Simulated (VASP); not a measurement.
# C (C2/m) in VASP: single point with PBEsol

Aim: the single point of C with PBEsol.

All numbers are computed with VASP 6.6.1; they aren't measurements. Logs are shortened: lines on timing, memory, paths and dates and some standing lists are left out, and cuts for length are marked.

## 1. The cell of the first run

Symmetry: C2/m, No. 12, monoclinic system. Conventional cell: a = 4.038 Å, b = 2.682 Å, c = 10.404 Å, α = 90.00°, β = 97.43°, γ = 90.00°. Within 1.9 Å of C (site symmetry m) lie 4 C at 1.44 to 1.59 Å. C (site symmetry m) has 4 C at 1.44 to 1.59 Å within 1.9 Å. C (site symmetry m) has 4 C at 1.44 to 1.59 Å within 1.9 Å. C (site symmetry m) has 4 C at 1.44 to 1.59 Å within 1.9 Å. C (site symmetry m) has 4 C at 1.44 to 1.59 Å within 1.9 Å.

## 2. Single point, PBEsol (normal strain along x +0.0700, normal strain along y -0.0700)

Contents of INCAR:

```
PREC     = Accurate       # precision mode
ENCUT    = 520            # plane-wave cutoff, eV
EDIFF    = 1E-6           # SCF threshold, eV
ISMEAR   = 0              # smearing method
SIGMA    = 0.05           # smearing width, eV
LREAL    = False          # projectors in reciprocal space
LASPH    = True           # aspherical terms in the spheres
NELM     = 60             # most SCF steps
ALGO     = Normal         # electronic algorithm
ISIF     = 2              # what is computed and relaxed
LWAVE    = False          # write WAVECAR
LCHARG   = True           # write CHGCAR
GGA      = PS             # functional
LELF     = True           # ELF
LVHAR    = True         
NBANDS   = 31             # bands
```

Contents of KPOINTS:

```
Automatic mesh
0
Gamma
  12 12 12
```

Contents of POSCAR:

```
C
1.0
    1.3411347369      0.6729936320     10.3162177860
   -1.3411347369      0.6729936320     10.3162177860
    0.0000000000     -1.3459872640     10.3162177860
C
10
Direct
    0.0248220069      0.0248220069      0.0248220069
    0.9751779931      0.9751779931      0.9751779931
    0.1086877374      0.1086877374      0.1086877374
    0.8913122626      0.8913122626      0.8913122626
    0.1583652898      0.1583652898      0.1583652898
    0.8416347102      0.8416347102      0.8416347102
    0.3748635523      0.3748635523      0.3748635523
    0.6251364477      0.6251364477      0.6251364477
    0.4253181912      0.4253181912      0.4253181912
    0.5746818088      0.5746818088      0.5746818088
```

Potentials or basis: VASP PAW PBE potentials, release 64 (C).

The run is started by

```console
> cat potpaw_PBE.64/C/POTCAR > POTCAR
> mpirun -np 1 vasp_std > vasp.out
```

OUTCAR:

```text
PREC = Accurate
   ENCUT = 520
   EDIFF = 1E-6
   ISMEAR = 0
   LREAL = False
   LASPH = True
   NELM = 60
   ISIF = 2
   GGA = PS

 ion  position               nearest neighbor table
   1  0.025  0.025  0.025-   7 1.44   2 1.54   7 1.59   7 1.59
   2  0.975  0.975  0.975-   8 1.44   1 1.54   8 1.59   8 1.59
   3  0.109  0.109  0.109-   9 1.44   5 1.54   9 1.59   9 1.59
   4  0.891  0.891  0.891-  10 1.44   6 1.54  10 1.59  10 1.59
   5  0.158  0.158  0.158-   6 1.44   3 1.54   6 1.59   6 1.59
   6  0.842  0.842  0.842-   5 1.44   4 1.54   5 1.59   5 1.59
   7  0.375  0.375  0.375-   1 1.44   9 1.56   1 1.59   1 1.59
   8  0.625  0.625  0.625-   2 1.44  10 1.56   2 1.59   2 1.59
   9  0.425  0.425  0.425-   3 1.44   7 1.56   3 1.59   3 1.59
  10  0.575  0.575  0.575-   4 1.44   8 1.56   4 1.59   4 1.59

  LATTYP: Found a base centered monoclinic cell.
 ALAT       =     4.0379617920
 B/A-ratio  =     0.6642632130
 C/A-ratio  =     2.5764618974
 COS(beta)  =    -0.1293763877

  Lattice vectors:

 A1 = (   1.3411347369,   2.0189808960,   0.0000000000)
 A2 = (  -1.3411347369,   2.0189808960,   0.0000000000)
 A3 = (   0.0000000000,  -1.3459872640,  10.3162177860)

Analysis of symmetry for initial positions (statically):
=====================================================================
 Subroutine PRICEL returns:
 Original cell was already a primitive cell.

 Routine SETGRP: Setting up the symmetry group for a
 base centered monoclinic supercell.

 Subroutine GETGRP returns: Found  4 space group operations
 (whereof  4 operations were pure point group operations)
 out of a pool of  4 trial point group operations.

The static configuration has the point symmetry C_2h.

Analysis of symmetry for dynamics (positions and initial velocities):
=====================================================================
 Subroutine PRICEL returns:
 Original cell was already a primitive cell.

 Routine SETGRP: Setting up the symmetry group for a
 base centered monoclinic supercell.

 Subroutine GETGRP returns: Found  4 space group operations
 (whereof  4 operations were pure point group operations)
 out of a pool of  4 trial point group operations.

The dynamic configuration has the point symmetry C_2h.

 Subroutine INISYM returns: Found  4 space group operations
 (whereof  4 operations are pure point group operations),
 and found     1 'primitive' translations

----------------------------------------------------------------------------------------

                                     Primitive cell

  volume of cell :      55.8670

  direct lattice vectors                    reciprocal lattice vectors
     1.341134737  0.672993632 10.316217786     0.372818619  0.247649693  0.032311584
    -1.341134737  0.672993632 10.316217786    -0.372818619  0.247649693  0.032311584
     0.000000000 -1.345987264 10.316217786     0.000000000 -0.495299387  0.032311584

  length of vectors
    10.424773965 10.424773965 10.403654700     0.448740606  0.448740606  0.496352215

  position of ions in fractional coordinates (direct lattice)
     0.024822007  0.024822007  0.024822007
     0.975177993  0.975177993  0.975177993
     0.108687737  0.108687737  0.108687737
     0.891312263  0.891312263  0.891312263
     0.158365290  0.158365290  0.158365290
     0.841634710  0.841634710  0.841634710
     0.374863552  0.374863552  0.374863552
     0.625136448  0.625136448  0.625136448
     0.425318191  0.425318191  0.425318191
     0.574681809  0.574681809  0.574681809

  ion indices of the primitive-cell ions
   primitive index   ion index
                 1           1
                 2           2
                 3           3
                 4           4
                 5           5
                 6           6
                 7           7
                 8           8
                 9           9
                10          10

----------------------------------------------------------------------------------------

 KPOINTS: Automatic mesh

Automatic generation of k-mesh.
 Grid dimensions read from file:
 generate k-points for:   12   12   12

 Generating k-lattice:

  Cartesian coordinates                     Fractional coordinates (reciprocal lattice)
     0.031068218  0.020637474  0.002692632     0.083333333  0.000000000  0.000000000
    -0.031068218  0.020637474  0.002692632     0.000000000  0.083333333  0.000000000
     0.000000000 -0.041274949  0.002692632     0.000000000  0.000000000  0.083333333

  Length of vectors
     0.037395051  0.037395051  0.041362685

  Shift w.r.t. Gamma in fractional coordinates (k-lattice)
     0.000000000  0.000000000  0.000000000

 Subroutine IBZKPT returns following result:
 ===========================================

 Found    476 irreducible k-points:

 Following reciprocal coordinates:
            Coordinates               Weight
  0.000000  0.000000  0.000000      1.000000
  0.083333  0.000000  0.000000      4.000000
  0.166667 -0.000000  0.000000      4.000000
  0.250000  0.000000  0.000000      4.000000
  0.333333 -0.000000  0.000000      4.000000
  0.416667 -0.000000  0.000000      4.000000
[... 16 lines left out ...]
  0.500000  0.166667  0.000000      4.000000
 -0.416667  0.166667 -0.000000      4.000000
 [... further k-points ...]
   k-points           NKPTS =    476   k-points in BZ     NKDIM =    476   number of bands    NBANDS=     31
   number of dos      NEDOS =    301   number of ions     NIONS =     10
   total plane-waves  NPLWV = 512000
   dimension x,y,z NGX =    80 NGY =   80 NGZ =   80
   dimension x,y,z NGXF=   160 NGYF=  160 NGZF=  160
   ions per type =              10
   NGX,Y,Z   is equivalent  to a cutoff of  12.76, 12.76, 12.78 a.u.
   NGXF,Y,Z  is equivalent  to a cutoff of  25.52, 25.52, 25.57 a.u.
 SYSTEM =  unknown system
   PREC   = accura    normal or accurate (medium, high low for compatibility)
   ISTART =      0    job   : 0-new  1-cont  2-samecut
   ICHARG =      2    charge: 1-file 2-atom 10-const
   ISPIN  =      1    spin polarized calculation?
   LNONCOLLINEAR =      F non collinear calculations
   LSORBIT =      F    spin-orbit coupling
   LASPH  =      T    aspherical Exc in radial PAW
   ENCUT  =  520.0 eV  38.22 Ry    6.18 a.u.  19.38 19.38 19.34*2*pi/ulx,y,z
   NELM   =     60;   NELMIN=  2; NELMDL= -5     # of ELM steps
   EDIFF  = 0.1E-05   stopping-criterion for ELM
   LREAL  =      F    real-space projection
   EDIFFG = 0.1E-04   stopping-criterion for IOM
   NSW    =      0    number of steps for IOM
   IBRION =     -1    ionic relax: 0-MD 1-quasi-New 2-CG
   NFREE  =      0    steps in history (QN), initial steepest desc. (CG)
   ISIF   =      2    stress and relaxation
   ISYM   =      2    0-nonsym 1-usesym 2-fastsym
   POTIM  = 0.5000    time-step for ionic-motion
   TEBEG  =    0.0;   TEEND  =   0.0 temperature during run
   PSTRESS=    0.0 pullay stress
   NELECT =      40.0000    total number of electrons
   NUPDOWN=      -1.0000    fix difference up-down
   EMIN   =  10.00;   EMAX   =-10.00  energy-range for DOS
   EFERMI =   0.00;   METHOD = LEGACY
   ISMEAR =     0;   SIGMA  =   0.05  broadening in eV -4-tet -1-fermi 0-gaus
   EFERMI_NEDOS =   21; number of points for ismear=-14 and -15
   IALGO  =     38    algorithm
   IMIX   =      4    mixing-type and parameters
     AMIX     =   0.40;   BMIX     =  1.00
     AMIX_MAG =   1.60;   BMIX_MAG =  1.00
  volume/ion in A,a.u.               =       5.59        37.70
  Fermi-wavevector in a.u.,A,eV,Ry     =   1.464569  2.767634 29.183978  2.144962
  Thomas-Fermi vector in A             =   2.580529
   LORBIT       =      0    0 simple, 1 ext, 2 COOP (PROOUT), +10 PAW based schemes
   GGA     = PS    functional components
   LHFCALC =     F    Hartree Fock is set to
   AEXX    =    0.0000 exact exchange contribution
   IVDW    =     0    specifies the selected vdW correction
   LEPSILON=     F    determine dielectric tensor
   LRPA    =     F    only Hartree local field effects (RPA)
 non-spin polarized calculation
 Gauss-broadening in eV      SIGMA  =   0.05
  energy-cutoff  :      520.00
  volume of cell :       55.87
 maximum number of plane-waves:      1532
 NGX is ok and might be reduce to    80

 number of electron      39.9999997 magnetization

 Free energy of the ion-electron system (eV)
  ---------------------------------------------------
  ext. energy  EPLUGINS =         0.00000000
  ---------------------------------------------------
  free energy    TOTEN  =       -94.29966809 eV

  energy without entropy =      -94.29966809  energy(sigma->0) =      -94.29966809

 E-fermi :  10.4677     XC(G=0): -13.5082

 val. band max:       10.2136629038   @ k =   0.0000   0.0000   0.0000
 cond. band min:      11.8373803313   @ k =   0.5000   0.5000   0.0000
 fundamental gap:      1.6237174275
 Fermi energy:        10.4676879365

 k-point     1 :       0.0000    0.0000    0.0000
  band No.  band energies     occupation
      1     -11.8438      2.00000
      2     -10.7786      2.00000
      3     -10.7106      2.00000
      4      -7.5977      2.00000
      5      -7.5802      2.00000
      6      -1.7964      2.00000
[... 23 lines left out ...]
     30      17.6944      0.00000
     31      18.2211      0.00000

 k-point     2 :       0.0833    0.0000    0.0000
  band No.  band energies     occupation
      1     -11.6803      2.00000
      2     -10.6520      2.00000
      3     -10.5141      2.00000
      4      -7.5439      2.00000
      5      -7.3291      2.00000
      6      -1.8016      2.00000
[... 23 lines left out ...]
     30      18.2183      0.00000
     31      18.6049      0.00000

 k-point     3 :       0.1667   -0.0000    0.0000
  band No.  band energies     occupation
      1     -11.1919      2.00000
      2     -10.2244      2.00000
      3      -9.9769      2.00000
      4      -7.1934      2.00000
      5      -6.7729      2.00000
      6      -1.5509      2.00000
[... 703 lines left out ...]
     30      20.3877      0.00000
     31      21.0437      0.00000

 k-point    24 :      -0.4167    0.1667   -0.0000
  band No.  band energies     occupation
      1      -6.4615      2.00000
      2      -5.9042      2.00000
      3      -5.6015      2.00000
      4      -4.2960      2.00000
      5      -4.0909      2.00000
      6      -3.0163      2.00000
[... 23 lines left out ...]
     30      21.2317      0.00000
     31      21.6030      0.00000

 [... further k-points ...]
[... 5 lines left out ...]
  --------------------------------------------------------------------------------------
  -------------------------------------------------------------------------------------
  Total      -21.5993815     31.1722085      0.3903145      0.0000000     -0.9149912      0.0000000
  in kB     -619.4364809    893.9701877     11.1936108      0.0000000    -26.2405164      0.0000000
  external PRESSURE =      95.2424392 kB  Pullay stress =       0.0000000 kB

 VOLUME and BASIS-vectors are now :
 -----------------------------------------------------------------------------
  energy-cutoff  :      520.00
  volume of cell :       55.87
      direct lattice vectors                 reciprocal lattice vectors
     1.341134737  0.672993632 10.316217786     0.372818619  0.247649693  0.032311584
    -1.341134737  0.672993632 10.316217786    -0.372818619  0.247649693  0.032311584
     0.000000000 -1.345987264 10.316217786     0.000000000 -0.495299387  0.032311584

 POSITION                                       TOTAL-FORCE (eV/Angst)
 -----------------------------------------------------------------------------------
      0.00000      0.00000      0.76821         0.000000     -0.989758     -0.293584
      0.00000      0.00000     30.18045         0.000000      0.989758      0.293584
      0.00000      0.00000      3.36374         0.000000     -0.981941      0.292896
      0.00000      0.00000     27.58491         0.000000      0.981941     -0.292896
      0.00000      0.00000      4.90119         0.000000      1.054548     -0.285133
      0.00000      0.00000     26.04746         0.000000     -1.054548      0.285133
      0.00000      0.00000     11.60152         0.000000      1.146987      0.247696
      0.00000      0.00000     19.34713         0.000000     -1.146987     -0.247696
      0.00000      0.00000     13.16303         0.000000      1.149356     -0.249777
      0.00000      0.00000     17.78563         0.000000     -1.149356      0.249777
 -----------------------------------------------------------------------------------
    total drift:                                0.000000      0.000000     -0.000000

  FREE ENERGIE OF THE ION-ELECTRON SYSTEM (eV)
  ---------------------------------------------------
  free  energy   TOTEN  =       -94.2996680876 eV

  energy  without entropy=      -94.2996680876  energy(sigma->0) =      -94.29966809
```

Run time: 2 h. Hardware: 1 thread of Intel Xeon Platinum 8559C (Emerald Rapids), shared host; peak memory 1.2 GiB.

What came out:

```yaml
Free_energy: -94.2997 eV
Pressure: 9.5 GPa
Largest_force: 1.176 eV/Å
Band_gap_on_the_k_mesh: 1.62 eV (least direct gap 4.10 eV)
```

Forces in eV/Å, atoms in the order of the input:
```
C    0.000 -0.990 -0.294
C    0.000  0.990  0.294
C    0.000 -0.982  0.293
C    0.000  0.982 -0.293
C    0.000  1.055 -0.285
C    0.000 -1.055  0.285
C    0.000  1.147  0.248
C    0.000 -1.147 -0.248
C    0.000  1.149 -0.250
C    0.000 -1.149  0.250
```

Levels at points of the mesh, in eV from the valence-band top:
| k point | band 16 | band 17 | band 18 | band 19 | band 20 | band 21 | band 22 | band 23 | band 24 | band 25 |
| --- | --- | --- | --- | --- | --- | --- | --- | --- | --- | --- |
| (0.00, 0.00, 0.00) | -1.66 | -1.31 | -0.26 | -0.20 | 0.00 | 4.10 | 4.55 | 4.89 | 5.48 | 5.66 |
| (0.50, 0.00, 0.00) | -5.18 | -4.29 | -3.70 | -3.15 | -2.14 | 5.64 | 5.67 | 6.16 | 6.24 | 7.12 |
| (0.50, 0.50, 0.00) | -5.69 | -5.03 | -5.02 | -4.51 | -4.47 | 1.62 | 2.67 | 2.83 | 5.17 | 5.31 |
| (0.00, 0.00, 0.50) | -6.17 | -6.11 | -4.89 | -4.50 | -4.07 | 1.90 | 1.91 | 3.91 | 4.18 | 5.62 |
| (0.50, 0.00, 0.50) | -4.87 | -4.38 | -4.11 | -2.62 | -2.54 | 4.78 | 6.01 | 6.53 | 6.70 | 6.80 |
| (0.50, 0.50, 0.50) | -1.60 | -0.79 | -0.74 | -0.45 | -0.43 | 4.60 | 4.72 | 4.85 | 4.91 | 5.94 |

Caveat: the cell differs from its parent crystal (normal strain along x +0.0700, normal strain along y -0.0700); the stress differs along the axes, from -62 to 89 GPa; the PAW data sets were made with another functional, which shifts forces and pressure a little. A k mesh can miss the band edges.
